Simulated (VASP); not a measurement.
Input of a VASP 6.6.1 run:

INCAR

```
SYSTEM = CoSi2
ALGO = Normal ; EDIFF = 1E-7
EDIFFG = -0.005 ; ENCUT = 600
GGA = PS ; GGA_COMPAT = .False.
IBRION = 2 ; ISIF = 3
ISMEAR = -1 ; LASPH = .True.
LCHARG = .False. ; LREAL = .False.
LWAVE = .False. ; NELM = 120
NELMIN = 4 ; NSW = 60
PREC = Accurate ; SIGMA = 0.1
```

File KPOINTS:

```
k-points
0
Gamma
  11 11 11
  0 0 0
```

POSCAR

```
CoSi2
1.0
    0.0000000000      2.6470344660      2.6470344660
    2.6470344660      0.0000000000      2.6470344660
    2.6470344660      2.6470344660      0.0000000000
Co Si
1 2
Direct
    0.0000000000      0.0000000000      0.0000000000
    0.2500000000      0.2500000000      0.2500000000
    0.7500000000      0.7500000000      0.7500000000
```

Potentials or basis: VASP PAW PBE potentials, release 64 (Co, Si).

Launch:

```sh
$ cat potpaw_PBE.64/Co/POTCAR potpaw_PBE.64/Si/POTCAR > POTCAR
$ mpirun -np 1 vasp_std > vasp.out
```

**Question.** What does it give for the band gap on the k mesh?

**Answer.** Zero (an odd number of electrons rules out a gap without spin polarisation).

**Question.** Predict the relaxed volume.

**Answer.** 12.50 Å³/atom.

Final structure:
```xyz
3
Lattice="0.0000 2.6568 2.6568 2.6568 0.0000 2.6568 2.6568 2.6568 0.0000" Properties=species:S:1:pos:R:3 pbc="T T T"
Co    0.0000    0.0000    0.0000
Si    1.3284    1.3284    1.3284
Si    3.9852    3.9852    3.9852
```

Caveat: the PAW data sets were made with another functional, which shifts forces and pressure a little; the run has no spin polarisation. Spin polarisation is off, so any magnetic state and its effect on volume and gap are missing.

Cost: the PBEsol cell relaxation behind this (3 atoms in its input) took 90 s of wall time on one MPI rank of Intel Xeon 8259CL. The host was shared with other jobs, which can slow a run.
